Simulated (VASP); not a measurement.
A run of VASP 6.6.1 is set up as follows.

The input INCAR:

```
PREC     = Accurate       # precision mode
ENCUT    = 520            # plane-wave cutoff, eV
EDIFF    = 1E-6           # SCF threshold, eV
ISMEAR   = 0              # smearing method
SIGMA    = 0.05           # smearing width, eV
LREAL    = False          # projectors in reciprocal space
LASPH    = True           # aspherical terms in the spheres
NELM     = 150            # most SCF steps
ALGO     = Normal         # electronic algorithm
ISIF     = 2              # what is computed and relaxed
LWAVE    = False          # write WAVECAR
LCHARG   = True           # write CHGCAR
ISPIN    = 2              # spin polarisation
MAGMOM   = 0.5 0.5 0.5 0.5 # initial moments
LORBIT   = 11             # projections on sites
GGA      = PE             # functional
LELF     = True           # ELF
LVHAR    = True         
NBANDS   = 36             # bands
```

File KPOINTS:

```
Automatic mesh
0
Gamma
  1 1 14
```

POSCAR

```
Zn
1.0
   11.5000000000      0.0000000000      0.0000000000
    0.0000000000      9.3000000000      0.0000000000
    0.0000000000      0.0000000000      4.9195738814
Zn
4
Direct
    0.3809673738      0.5000000000      0.0000000000
    0.3809673738      0.5000000000      0.5000000000
    0.6190326262      0.5000000000      0.0000000000
    0.6190326262      0.5000000000      0.5000000000
```

Potentials or basis: VASP PAW PBE potentials, release 64 (Zn).

Run with:

```console
$ cat potpaw_PBE.64/Zn/POTCAR > POTCAR
$ mpirun -np 1 vasp_std > vasp.out
```

Q: Estimate the largest force.

A: 0.006 eV/Å.

Q: What does it give for the net moment?

A: 0.59 μB per cell.

Q: Predict the site moments.

A: Zn +0.03 μB.

Forces in eV/Å, atoms in the order of the input:
```
Zn  -0.006  0.000  0.000
Zn  -0.006  0.000  0.000
Zn   0.006  0.000  0.000
Zn   0.006  0.000  0.000
```

The PBE single point behind this (4 atoms in its input) took 8.1 min of wall time on one MPI rank of Intel Xeon 8259CL. The host was shared, so the time is rough.
